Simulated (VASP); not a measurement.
# CoSn (P6/mmm) in VASP: notebook

CoSn is run at these levels: LDA; tasks: single point, relaxation of cell and atoms.

Program: VASP 6.6.1. These are calculated values, not measurements. Logs are shortened: lines on timing, memory, paths and dates and some standing lists are left out, and cuts for length are marked.

## Step 1: The cell of the first run

It takes space group P6/mmm (No. 191, hexagonal). The conventional cell has a = 5.174 Å, b = 5.174 Å, c = 4.123 Å, α = 90.00°, β = 90.00°, γ = 120.00°. Within 3.4 Å of Co (site symmetry mmm) lie 6 Sn at 2.55 to 2.59 Å and 4 Co at 2.59 Å. Sn (site symmetry -6m2) has 6 Co at 2.55 Å and 3 Sn at 2.99 Å within 3.4 Å. Sn (site symmetry 6/mmm) has 6 Co at 2.59 Å within 3.4 Å.

## Step 2: Single point, LDA

INCAR reads:

```
ALGO = Fast
EDIFF = 1E-6
ENCUT = 520
GGA = CA
ISIF = 2
ISMEAR = 0
LASPH = T
LCHARG = F
LREAL = F
LWAVE = F
NBANDS = 44
NELM = 60
PREC = Accurate
SIGMA = 0.1
```

KPOINTS reads:

```
k-points
0
Gamma
  12 12 8
```

POSCAR reads:

```
CoSn
1.0
    5.1735228751      0.0000000000      0.0000000000
   -2.5867614375      4.4804022369      0.0000000000
    0.0000000000      0.0000000000      4.1233181223
Co Sn
3 3
Direct
    0.0000000000      0.5000000000      0.0000000000
    0.5000000000      0.5000000000      0.0000000000
    0.5000000000      0.0000000000      0.0000000000
    0.6666666667      0.3333333333      0.5000000000
    0.3333333333      0.6666666667      0.5000000000
    0.0000000000      0.0000000000      0.0000000000
```

Potentials or basis: VASP PAW LDA potentials, release 64 (Co, Sn_d).

Command:

```sh
$ cat potpaw_LDA.64/Co/POTCAR potpaw_LDA.64/Sn_d/POTCAR > POTCAR
$ mpirun -np 1 vasp_std > vasp.out
```

OUTCAR:

```text
EDIFF = 1E-6
   ENCUT = 520
   GGA = CA
   ISIF = 2
   ISMEAR = 0
   LASPH = T
   LREAL = F
   NELM = 60
   PREC = Accurate

 ion  position               nearest neighbor table
   1  0.000  0.500  0.000-   4 2.55   5 2.55   4 2.55   5 2.55   6 2.59   6 2.59   2 2.59   2 2.59
                             3 2.59   3 2.59
   2  0.500  0.500  0.000-   4 2.55   5 2.55   4 2.55   5 2.55   3 2.59   3 2.59   1 2.59   1 2.59
                             6 2.59   6 2.59
   3  0.500  0.000  0.000-   4 2.55   5 2.55   4 2.55   5 2.55   2 2.59   2 2.59   6 2.59   6 2.59
                             1 2.59   1 2.59
   4  0.667  0.333  0.500-   3 2.55   3 2.55   1 2.55   1 2.55   2 2.55   2 2.55   5 2.99   5 2.99
                             5 2.99   6 3.63   6 3.63   6 3.63   6 3.63   6 3.63   6 3.63
   5  0.333  0.667  0.500-   3 2.55   3 2.55   1 2.55   1 2.55   2 2.55   2 2.55   4 2.99   4 2.99
                             4 2.99   6 3.63   6 3.63   6 3.63   6 3.63   6 3.63   6 3.63
   6  0.000  0.000  0.000-   1 2.59   1 2.59   3 2.59   3 2.59   2 2.59   2 2.59   5 3.63   4 3.63
                             5 3.63   4 3.63   4 3.63   4 3.63   5 3.63   5 3.63   4 3.63   5 3.63

  LATTYP: Found a hexagonal cell.
 ALAT       =     5.1735228751
 C/A-ratio  =     0.7970039414

  Lattice vectors:

 A1 = (   5.1735228751,   0.0000000000,   0.0000000000)
 A2 = (  -2.5867614375,   4.4804022369,   0.0000000000)
 A3 = (   0.0000000000,   0.0000000000,   4.1233181223)

Analysis of symmetry for initial positions (statically):
=====================================================================
 Subroutine PRICEL returns:
 Original cell was already a primitive cell.

 Routine SETGRP: Setting up the symmetry group for a
 hexagonal supercell.

 Subroutine GETGRP returns: Found 24 space group operations
 (whereof 24 operations were pure point group operations)
 out of a pool of 24 trial point group operations.

The static configuration has the point symmetry D_6h.

Analysis of symmetry for dynamics (positions and initial velocities):
=====================================================================
 Subroutine PRICEL returns:
 Original cell was already a primitive cell.

 Routine SETGRP: Setting up the symmetry group for a
 hexagonal supercell.

 Subroutine GETGRP returns: Found 24 space group operations
 (whereof 24 operations were pure point group operations)
 out of a pool of 24 trial point group operations.

The dynamic configuration has the point symmetry D_6h.

 Subroutine INISYM returns: Found 24 space group operations
 (whereof 24 operations are pure point group operations),
[... 104 lines left out ...]
   EDIFF  = 0.1E-05   stopping-criterion for ELM
   LREAL  =      F    real-space projection
   EDIFFG = 0.1E-04   stopping-criterion for IOM
   NSW    =      0    number of steps for IOM
   IBRION =     -1    ionic relax: 0-MD 1-quasi-New 2-CG
   NFREE  =      0    steps in history (QN), initial steepest desc. (CG)
   ISIF   =      2    stress and relaxation
   ISYM   =      2    0-nonsym 1-usesym 2-fastsym
   POTIM  = 0.5000    time-step for ionic-motion
   TEBEG  =    0.0;   TEEND  =   0.0 temperature during run
   PSTRESS=    0.0 pullay stress
   NELECT =      69.0000    total number of electrons
   NUPDOWN=      -1.0000    fix difference up-down
   EMIN   =  10.00;   EMAX   =-10.00  energy-range for DOS
   EFERMI =   0.00;   METHOD = LEGACY
   ISMEAR =     0;   SIGMA  =   0.10  broadening in eV -4-tet -1-fermi 0-gaus
   EFERMI_NEDOS =   21; number of points for ismear=-14 and -15
   IALGO  =     68    algorithm
   IMIX   =      4    mixing-type and parameters
     AMIX     =   0.40;   BMIX     =  1.00
     AMIX_MAG =   1.60;   BMIX_MAG =  1.00
  volume/ion in A,a.u.               =      15.93       107.50
  Fermi-wavevector in a.u.,A,eV,Ry     =   1.468614  2.775279 29.345431  2.156828
  Thomas-Fermi vector in A             =   2.584091
   LORBIT       =      0    0 simple, 1 ext, 2 COOP (PROOUT), +10 PAW based schemes
   GGA     = CA    functional components
   LHFCALC =     F    Hartree Fock is set to
   AEXX    =    0.0000 exact exchange contribution
   IVDW    =     0    specifies the selected vdW correction
   LEPSILON=     F    determine dielectric tensor
   LRPA    =     F    only Hartree local field effects (RPA)
 non-spin polarized calculation
 RMM-DIIS sequential band-by-band and
 Gauss-broadening in eV      SIGMA  =   0.10
  energy-cutoff  :      520.00
  volume of cell :       95.58
 maximum number of plane-waves:      2619
 NGX is ok and might be reduce to    40
   NGX = 19   NGY = 19   NGZ = 15

 number of electron      68.9999983 magnetization

 Free energy of the ion-electron system (eV)
  ---------------------------------------------------
  ext. energy  EPLUGINS =         0.00000000
  ---------------------------------------------------
  free energy    TOTEN  =       -39.13939839 eV

  energy without entropy =      -39.12795638  energy(sigma->0) =      -39.13367738

 E-fermi :  10.4892     XC(G=0): -12.3693

 val. band max:       10.4840072249   @ k =   0.3333   0.0000   0.1250
 cond. band min:      10.5165787621   @ k =   0.0000   0.0000   0.3750
 fundamental gap:      0.0325715372
 Fermi energy:        10.4891819944

 k-point     1 :       0.0000    0.0000    0.0000
  band No.  band energies     occupation
      1     -10.9065      2.00000
      2     -10.8108      2.00000
      3     -10.8108      2.00000
      4     -10.7907      2.00000
      5     -10.7907      2.00000
      6     -10.7318      2.00000
[... 1117 lines left out ...]
     43      15.5752      0.00000
     44      17.3704      0.00000

 [... further k-points ...]
[... 5 lines left out ...]
  --------------------------------------------------------------------------------------
  -------------------------------------------------------------------------------------
  Total        0.0898895      0.0898895      0.0700942      0.0000000      0.0000000      0.0000000
  in kB        1.5068472      1.5068472      1.1750116      0.0000000      0.0000000      0.0000000
  external PRESSURE =       1.3962353 kB  Pullay stress =       0.0000000 kB

 VOLUME and BASIS-vectors are now :
 -----------------------------------------------------------------------------
  energy-cutoff  :      520.00
  volume of cell :       95.58
      direct lattice vectors                 reciprocal lattice vectors
     5.173522875  0.000000000  0.000000000     0.193291887  0.111597123  0.000000000
    -2.586761437  4.480402237  0.000000000     0.000000000  0.223194246  0.000000000
     0.000000000  0.000000000  4.123318122     0.000000000  0.000000000  0.242523126

 POSITION                                       TOTAL-FORCE (eV/Angst)
 -----------------------------------------------------------------------------------
     -1.29338      2.24020      0.00000        -0.000000      0.000000      0.000000
      1.29338      2.24020      0.00000         0.000000      0.000000      0.000000
      2.58676      0.00000      0.00000        -0.000000      0.000000      0.000000
      2.58676      1.49347      2.06166        -0.000000      0.000000     -0.000000
     -0.00000      2.98693      2.06166         0.000000     -0.000000      0.000000
      0.00000      0.00000      0.00000         0.000000      0.000000      0.000000
 -----------------------------------------------------------------------------------
    total drift:                               -0.000000      0.000000     -0.000000

  FREE ENERGIE OF THE ION-ELECTRON SYSTEM (eV)
  ---------------------------------------------------
  free  energy   TOTEN  =       -39.1393983853 eV

  energy  without entropy=      -39.1279563753  energy(sigma->0) =      -39.13367738
```

OSZICAR:

```text
N       E                     dE             d eps       ncg     rms          rms(c)
DAV:   1     0.701207047994E+03    0.70121E+03   -0.31257E+04  8476   0.255E+03
DAV:   2     0.708967517157E+02   -0.63031E+03   -0.61064E+03  8360   0.610E+02
DAV:   3    -0.361228658383E+02   -0.10702E+03   -0.10384E+03  8508   0.229E+02
DAV:   4    -0.417582095563E+02   -0.56353E+01   -0.55929E+01  9392   0.595E+01
DAV:   5    -0.419324319739E+02   -0.17422E+00   -0.17415E+00 11492   0.953E+00    0.154E+01
RMM:   6    -0.424606863556E+02   -0.52825E+00   -0.23884E+01  8967   0.343E+01    0.134E+01
RMM:   7    -0.394805433277E+02    0.29801E+01   -0.74847E+00  9138   0.210E+01    0.527E+00
RMM:   8    -0.391316374019E+02    0.34891E+00   -0.94234E-01  9645   0.565E+00    0.720E-01
RMM:   9    -0.391380921962E+02   -0.64548E-02   -0.19411E-01 11548   0.258E+00    0.393E-01
RMM:  10    -0.391391556862E+02   -0.10635E-02   -0.41453E-02 12705   0.117E+00    0.208E-01
RMM:  11    -0.391392778219E+02   -0.12214E-03   -0.87537E-03 12774   0.633E-01    0.145E-01
RMM:  12    -0.391393638986E+02   -0.86077E-04   -0.30251E-03 14133   0.267E-01    0.427E-02
RMM:  13    -0.391393834916E+02   -0.19593E-04   -0.64735E-04 14314   0.122E-01    0.296E-02
RMM:  14    -0.391393954658E+02   -0.11974E-04   -0.16301E-04 14759   0.579E-02    0.231E-02
RMM:  15    -0.391393985563E+02   -0.30904E-05   -0.31843E-05 12520   0.257E-02    0.233E-02
RMM:  16    -0.391394021577E+02   -0.36015E-05   -0.12050E-05  8435   0.181E-02    0.315E-02
RMM:  17    -0.391393983905E+02    0.37673E-05   -0.26847E-05 12387   0.414E-02    0.556E-03
RMM:  18    -0.391393983853E+02    0.51241E-08   -0.24840E-06  5715   0.834E-03
   1 F= -.39139398E+02 E0= -.39133677E+02  d E =-.114420E-01
```

Run time: 14 min. Hardware: 1 thread of Intel Xeon 8259CL, shared host; peak memory 0.41 GiB.

What came out:

| Quantity | Value |
| --- | --- |
| Free energy | -39.1394 eV |
| Pressure | 0.1 GPa |
| Band gap on the k mesh | zero (an odd number of electrons rules out a gap without spin polarisation) |

Levels at points of the mesh, in eV from the Fermi level:
```
           k point  band 32  band 33  band 34  band 35  band 36  band 37
(0.00, 0.00, 0.00)    -0.45    -0.43    -0.43     0.53     0.74     1.49
(0.50, 0.00, 0.00)    -0.46    -0.44     0.77     1.13     1.86     1.93
(0.00, 0.00, 0.50)    -0.53    -0.53    -0.53    -0.40    -0.40    -0.22
(0.50, 0.00, 0.50)    -0.72    -0.53    -0.44    -0.43    -0.10     0.45
```

Caveat: spin-orbit coupling is left out, which moves the levels of the heavy elements; the run has no spin polarisation.

## Step 3: Relaxation of cell and atoms, LDA

This run uses another cell than the first one, of 17.13 Å³/atom.

INCAR reads:

```
ALGO = Fast
EDIFF = 1E-7
EDIFFG = -0.005
ENCUT = 600
IBRION = 2
ISIF = 3
ISMEAR = 0
LASPH = True
LCHARG = False
LREAL = False
LWAVE = False
NELM = 100
NSW = 70
PREC = Accurate
SIGMA = 0.1
```

KPOINTS is that of step 2.

POSCAR, as its differences from that of step 2:

```diff
@@ -2,5 +2,5 @@
 1.0
-    5.1735228751      0.0000000000      0.0000000000
-   -2.5867614375      4.4804022369      0.0000000000
-    0.0000000000      0.0000000000      4.1233181223
+    5.2965850066      0.0000000000      0.0000000000
+   -2.6482925033      4.5869771690      0.0000000000
+    0.0000000000      0.0000000000      4.2302876780
 Co Sn
```

Potentials or basis: VASP PAW LDA potentials, release 64 (Co, Sn_d).

Command:

```sh
$ cat potpaw_LDA.64/Co/POTCAR potpaw_LDA.64/Sn_d/POTCAR > POTCAR
$ mpirun -np 1 vasp_std > vasp.out
```

It took 43 min on 1 thread of Oxide Virtual Turin-like, shared host; peak memory 0.47 GiB.

Results (log left out):

```yaml
Free_energy: -39.1414 eV
Relaxed_volume: 15.94 Å³/atom
Relaxed_cell: a = 5.175 Å, b = 5.175 Å, c = 4.124 Å, α = 90.00°, β = 90.00°, γ = 120.00°
Space_group_after_relaxing_to_0.1_Å: P6/mmm (No. 191)
Energy_gained_by_relaxing: 37.5 meV/atom
Ionic_steps: 5
Pressure_after_relaxing: 0.0 GPa
Band_gap_on_the_k_mesh: zero (an odd number of electrons rules out a gap without spin polarisation)
```

The path:
| step | energy change (eV) | largest force (eV/Å) | pressure (GPa) | volume (Å³) |
| --- | --- | --- | --- | --- |
| 1 | 0.0000 | 0.0000 | -9.48 | 102.78 |
| 2 | 0.0907 | 0.0000 | 15.06 | 88.43 |
| 3 | -0.2251 | 0.0000 | -0.18 | 95.79 |
| 4 | -0.2252 | 0.0000 | 0.05 | 95.66 |
| 5 | -0.2252 | 0.0000 | 0.05 | 95.66 |

Final structure:
```
CELL_PARAMETERS angstrom
5.17531 0.00000 0.00000
-2.58765 4.48195 0.00000
0.00000 0.00000 4.12405
ATOMIC_POSITIONS crystal
Co 0.00000 0.50000 0.00000
Co 0.50000 0.50000 0.00000
Co 0.50000 0.00000 0.00000
Sn 0.66667 0.33333 0.50000
Sn 0.33333 0.66667 0.50000
Sn 0.00000 0.00000 0.00000
```

Levels at points of the mesh, in eV from the Fermi level:
| k point | band 31 | band 32 | band 33 | band 34 | band 35 | band 36 | band 37 | band 38 |
| --- | --- | --- | --- | --- | --- | --- | --- | --- |
| (0.00, 0.00, 0.00) | -0.45 | -0.45 | -0.43 | -0.43 | 0.53 | 0.73 | 1.48 | 1.48 |
| (0.50, 0.00, 0.00) | -0.66 | -0.46 | -0.44 | 0.77 | 1.13 | 1.85 | 1.93 | 2.82 |
| (0.00, 0.00, 0.50) | -1.01 | -0.53 | -0.53 | -0.53 | -0.40 | -0.40 | -0.22 | 0.53 |
| (0.50, 0.00, 0.50) | -1.02 | -0.72 | -0.53 | -0.44 | -0.43 | -0.10 | 0.45 | 1.36 |

Caveat: spin-orbit coupling is left out, which moves the levels of the heavy elements; the run has no spin polarisation. Spin polarisation is off, so any magnetic state and its effect on volume and gap are missing.

The gap in the log of VASP goes by the Fermi energy; the results here count the filled bands.